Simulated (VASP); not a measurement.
# CF4 in VASP: a series of runs

The runs below take CF4 through single point, with PBE.

Program: VASP 6.6.1. These are calculated values, not measurements. Logs are shortened: lines on timing, memory, paths and dates and some standing lists are left out, and cuts for length are marked.

## 1. The cell of the first run

The cell holds a disordered packing, 30 atoms: a = 8.437 Å, b = 8.437 Å, c = 8.437 Å, α = 90.00°, β = 90.00°, γ = 90.00°.

## 2. Single point, PBE

INCAR

```
SYSTEM = CF4
ALGO = Normal
EDIFF = 1E-6
ENCUT = 520
GGA = PE
GGA_COMPAT = .FALSE.
ISIF = 2
ISMEAR = -1
LASPH = .TRUE.
LCHARG = .FALSE.
LREAL = .FALSE.
LWAVE = .FALSE.
NBANDS = 117
NELM = 120
PREC = Accurate
SIGMA = 0.02
```

KPOINTS

```
k-points
0
G
  1 1 1
  0 0 0
```

POSCAR

```
CF4
1.0
    8.4371370000      0.0000000000      0.0000000000
    0.0000000000      8.4371370000      0.0000000000
    0.0000000000      0.0000000000      8.4371370000
C F
6 24
Direct
    0.8690270171      0.3834950173      0.5887660708
    0.9900040737      0.0707585997      0.1252676115
    0.3567442368      0.4143467150      0.5363312223
    0.2787438440      0.6915616044      0.0675110526
    0.7074793262      0.8868411168      0.6214785892
    0.5420914701      0.2510093175      0.0160243931
    0.9296992570      0.4510890365      0.7273675893
    0.9976014375      0.3179396044      0.5162414691
    0.7474691948      0.2757807536      0.6169983965
    0.8120527141      0.5086678099      0.5056336053
    0.9598990748      0.2094667895      0.1926482882
    1.0487917880      0.0988249924     -0.0203623575
    1.1077691402     -0.0102641453      0.1941416857
    0.8563094329     -0.0178733615      0.1268913851
    0.4808029074      0.5186237938      0.5507199895
    0.3150239234      0.3716545079      0.6795788666
    0.2367153692      0.4659756029      0.4550951348
    0.4121777328      0.2930140876      0.4506267944
    0.2697953109      0.6228534632     -0.0731883339
    0.4123910753      0.6355117856      0.1326042234
    0.2879886862      0.8584428580      0.0359837703
    0.1632662833      0.6872236400      0.1730800389
    0.7669544776      0.9886291997      0.7284817113
    0.6897363407      0.7342419591      0.6798277662
    0.5627145796      0.9399634023      0.5785374826
    0.8046805451      0.8606948068      0.4963295013
    0.5979872082      0.2606215829      0.1633492499
    0.3875248203      0.2648291713      0.0252099735
    0.6002391570      0.3514343787     -0.0749306311
    0.5732157721      0.0963122917     -0.0139620822
```

Potentials or basis: VASP PAW PBE potentials, release 64 (C, F).

Started as:

```
$ cat potpaw_PBE.64/C/POTCAR potpaw_PBE.64/F/POTCAR > POTCAR
$ mpirun -np 1 vasp_gam > vasp.out
```

OUTCAR:

```text
SYSTEM = CF4
   EDIFF = 1E-6
   ENCUT = 520
   GGA = PE
   ISIF = 2
   ISMEAR = -1
   LASPH = .TRUE.
   LREAL = .FALSE.
   NELM = 120
   PREC = Accurate

 ion  position               nearest neighbor table
   1  0.869  0.383  0.589-  10 1.36   8 1.36   9 1.39   7 1.40
   2  0.990  0.071  0.125-  11 1.33  13 1.34  12 1.35  14 1.35
   3  0.357  0.414  0.536-  17 1.30  16 1.31  18 1.34  15 1.37
   4  0.279  0.692  0.068-  22 1.32  19 1.32  20 1.34  21 1.44
   5  0.707  0.887  0.621-  23 1.34  25 1.35  26 1.36  24 1.39
   6  0.542  0.251  0.016-  29 1.24  28 1.31  27 1.33  30 1.36
   7  0.930  0.451  0.727-   1 1.40
   8  0.998  0.318  0.516-   1 1.36
   9  0.747  0.276  0.617-   1 1.39
  10  0.812  0.509  0.506-   1 1.36
  11  0.960  0.209  0.193-   2 1.33
  12  0.049  0.099  0.980-   2 1.35
[... 16 lines left out ...]
  29  0.600  0.351  0.925-   6 1.24
  30  0.573  0.096  0.986-   6 1.36

  LATTYP: Found a simple cubic cell.
 ALAT       =     8.4371370000

  Lattice vectors:

 A1 = (   8.4371370000,   0.0000000000,   0.0000000000)
 A2 = (   0.0000000000,   8.4371370000,   0.0000000000)
 A3 = (   0.0000000000,   0.0000000000,   8.4371370000)

Analysis of symmetry for initial positions (statically):
=====================================================================
 Subroutine PRICEL returns:
 Original cell was already a primitive cell.

 Routine SETGRP: Setting up the symmetry group for a
 simple cubic supercell.

 Subroutine GETGRP returns: Found  1 space group operations
 (whereof  1 operations were pure point group operations)
 out of a pool of 48 trial point group operations.

The static configuration has the point symmetry C_1 .

Analysis of symmetry for dynamics (positions and initial velocities):
=====================================================================
 Subroutine PRICEL returns:
 Original cell was already a primitive cell.

 Routine SETGRP: Setting up the symmetry group for a
 simple cubic supercell.

 Subroutine GETGRP returns: Found  1 space group operations
 (whereof  1 operations were pure point group operations)
 out of a pool of 48 trial point group operations.

The dynamic configuration has the point symmetry C_1 .

 Subroutine INISYM returns: Found  1 space group operations
 (whereof  1 operations are pure point group operations),
 and found     1 'primitive' translations

----------------------------------------------------------------------------------------

[... 129 lines left out ...]
   NFREE  =      0    steps in history (QN), initial steepest desc. (CG)
   ISIF   =      2    stress and relaxation
   ISYM   =      2    0-nonsym 1-usesym 2-fastsym
   POTIM  = 0.5000    time-step for ionic-motion
   TEBEG  =    0.0;   TEEND  =   0.0 temperature during run
   PSTRESS=    0.0 pullay stress
   NELECT =     192.0000    total number of electrons
   NUPDOWN=      -1.0000    fix difference up-down
   EMIN   =  10.00;   EMAX   =-10.00  energy-range for DOS
   EFERMI =   0.00;   METHOD = LEGACY
   ISMEAR =    -1;   SIGMA  =   0.02  broadening in eV -4-tet -1-fermi 0-gaus
   EFERMI_NEDOS =   21; number of points for ismear=-14 and -15
   IALGO  =     38    algorithm
   IMIX   =      4    mixing-type and parameters
     AMIX     =   0.40;   BMIX     =  1.00
     AMIX_MAG =   1.60;   BMIX_MAG =  1.00
  volume/ion in A,a.u.               =      20.02       135.10
  Fermi-wavevector in a.u.,A,eV,Ry     =   1.119387  2.115334 17.048461  1.253027
  Thomas-Fermi vector in A             =   2.256025
   LORBIT       =      0    0 simple, 1 ext, 2 COOP (PROOUT), +10 PAW based schemes
   GGA     = PE    functional components
   LHFCALC =     F    Hartree Fock is set to
   AEXX    =    0.0000 exact exchange contribution
   IVDW    =     0    specifies the selected vdW correction
   LEPSILON=     F    determine dielectric tensor
   LRPA    =     F    only Hartree local field effects (RPA)
 non-spin polarized calculation
  energy-cutoff  :      520.00
  volume of cell :      600.60
 maximum number of plane-waves:      8140
 NGX is ok and might be reduce to    64
   NGX = 31   NGY = 31   NGZ = 31

 number of electron     192.0000003 magnetization

 Free energy of the ion-electron system (eV)
  ---------------------------------------------------
  ext. energy  EPLUGINS =         0.00000000
  ---------------------------------------------------
  free energy    TOTEN  =      -151.62024945 eV

  energy without entropy =     -151.62024945  energy(sigma->0) =     -151.62024945

 E-fermi :  -5.5269     XC(G=0):  -6.1938

 val. band max:       -6.0573007951   @ k =   0.0000   0.0000   0.0000
 cond. band min:       1.9374511278   @ k =   0.0000   0.0000   0.0000
 fundamental gap:      7.9947519229
 Fermi energy:        -5.5269209649

 k-point     1 :       0.0000    0.0000    0.0000
  band No.  band energies     occupation
      1     -31.9721      2.00000
      2     -31.4528      2.00000
      3     -31.1401      2.00000
      4     -31.0466      2.00000
      5     -30.8156      2.00000
      6     -30.6186      2.00000
[... 100 lines left out ...]
    107       5.0233      0.00000
    108       5.2086      0.00000
 [bands above 108 left out]

------------------------ aborting loop because EDIFF is reached ----------------------------------------

  FORCE on cell =-STRESS in cart. coord.  units (eV):
  Direction    XX          YY          ZZ          XY          YZ          ZX
  --------------------------------------------------------------------------------------
  -------------------------------------------------------------------------------------
  Total        3.3189646      0.5570037      8.7543284     -1.0728705     -1.6439664      0.1784665
  in kB        8.8537631      1.4858788     23.3532922     -2.8620195     -4.3854909      0.4760822
  external PRESSURE =      11.2309780 kB  Pullay stress =       0.0000000 kB

 VOLUME and BASIS-vectors are now :
 -----------------------------------------------------------------------------
  energy-cutoff  :      520.00
  volume of cell :      600.60
      direct lattice vectors                 reciprocal lattice vectors
     8.437137000  0.000000000  0.000000000     0.118523618  0.000000000  0.000000000
     0.000000000  8.437137000  0.000000000     0.000000000  0.118523618  0.000000000
     0.000000000  0.000000000  8.437137000     0.000000000  0.000000000  0.118523618

 POSITION                                       TOTAL-FORCE (eV/Angst)
 -----------------------------------------------------------------------------------
      7.33210      3.23560      4.96750         0.475158      1.174485      0.883812
      8.35280      0.59700      1.05690         0.710266     -0.651043     -0.525531
      3.00990      3.49590      4.52510         2.278180     -0.293023     -0.679961
      2.35180      5.83480      0.56960         1.549511      3.343977     -0.236199
      5.96910      7.48240      5.24350        -0.466261     -1.833535     -0.017043
      4.57370      2.11780      0.13520        -1.192213     -4.060913      3.648668
[... 22 lines left out ...]
      5.06430      2.96510      7.80494         2.053042      2.560871     -2.963857
      4.83630      0.81260      8.31934         0.263702     -0.478342     -1.939625
 -----------------------------------------------------------------------------------
    total drift:                               -0.004437     -0.003975      0.001178

  FREE ENERGIE OF THE ION-ELECTRON SYSTEM (eV)
  ---------------------------------------------------
  free  energy   TOTEN  =      -151.6202494506 eV

  energy  without entropy=     -151.6202494506  energy(sigma->0) =     -151.62024945
```

OSZICAR:

```text
N       E                     dE             d eps       ncg     rms          rms(c)
DAV:   1     0.198365922035E+04    0.19837E+04   -0.11826E+05   258   0.157E+03
DAV:   2     0.537265176124E+01   -0.19783E+04   -0.19367E+04   295   0.399E+02
DAV:   3    -0.159253524707E+03   -0.16463E+03   -0.16398E+03   268   0.125E+02
DAV:   4    -0.162131496581E+03   -0.28780E+01   -0.28694E+01   276   0.182E+01
DAV:   5    -0.162211358585E+03   -0.79862E-01   -0.79721E-01   276   0.281E+00    0.240E+01
DAV:   6    -0.151596592055E+03    0.10615E+02   -0.45440E+01   276   0.222E+01    0.110E+01
DAV:   7    -0.151613731180E+03   -0.17139E-01   -0.32702E+00   276   0.611E+00    0.568E+00
DAV:   8    -0.151613929042E+03   -0.19786E-03   -0.21661E-01   276   0.212E+00    0.120E+00
DAV:   9    -0.151620381178E+03   -0.64521E-02   -0.43035E-02   276   0.937E-01    0.297E-01
DAV:  10    -0.151620623360E+03   -0.24218E-03   -0.78953E-03   284   0.385E-01    0.150E-01
DAV:  11    -0.151620392712E+03    0.23065E-03   -0.12268E-03   276   0.184E-01    0.523E-02
DAV:  12    -0.151620318565E+03    0.74147E-04   -0.19381E-04   276   0.859E-02    0.225E-02
DAV:  13    -0.151620271229E+03    0.47337E-04   -0.13993E-04   268   0.808E-02    0.177E-02
DAV:  14    -0.151620252845E+03    0.18384E-04   -0.37158E-05   268   0.376E-02    0.906E-03
DAV:  15    -0.151620250133E+03    0.27117E-05   -0.17445E-05   268   0.222E-02    0.699E-03
DAV:  16    -0.151620249451E+03    0.68285E-06   -0.24620E-06   196   0.125E-02
   1 F= -.15162025E+03 E0= -.15162025E+03  d E =-.334930E-11
```

It took 2.4 min on 1 thread of Intel Xeon (Emerald Rapids), shared host; peak memory 0.57 GiB.

Results:

```
Free energy   : -151.6202 eV
Pressure      : 1.1 GPa
Largest force : 5.588 eV/Å
```

Forces on the atoms (eV/Å):
```
C    0.475  1.174  0.884
C    0.710 -0.651 -0.526
C    2.278 -0.293 -0.680
C    1.550  3.344 -0.236
C   -0.466 -1.834 -0.017
C   -1.192 -4.061  3.649
F   -0.989 -1.182 -0.611
F   -1.770 -0.294  0.195
F    1.871  1.346 -0.338
F    0.226 -1.262 -0.220
F   -0.050  0.419  0.624
F   -0.934  0.154 -0.937
F   -0.659  0.430  1.628
F    0.430  0.220 -0.354
F   -0.925  0.265 -0.193
F   -0.518 -0.507  1.204
F   -1.190  1.912 -0.536
F    0.580 -1.208  0.099
F   -1.413 -0.611 -0.149
F    0.200  0.267  0.490
F    1.101 -2.040 -0.267
F   -0.857 -1.570 -0.283
F    0.235 -0.813 -0.406
F   -0.185  1.377  0.785
F    0.552 -0.036 -0.255
F   -0.142  1.328  0.057
F    0.945  1.514  1.676
F   -2.180  0.531 -0.380
F    2.053  2.561 -2.964
F    0.264 -0.478 -1.940
```

Stress tensor (GPa, compression positive):
```
 0.89 -0.29  0.05
-0.29  0.15 -0.44
 0.05 -0.44  2.34
```

Levels at points of the mesh, in eV from the Fermi level:
```tsv
k point	band 93	band 94	band 95	band 96	band 97	band 98	band 99	band 100
(0.00, 0.00, 0.00)	-0.95	-0.94	-0.68	-0.53	7.46	9.23	9.40	9.58
```

Caveat: the k points lie up to 0.74 Å⁻¹ apart.

[end of part 1 of 2]
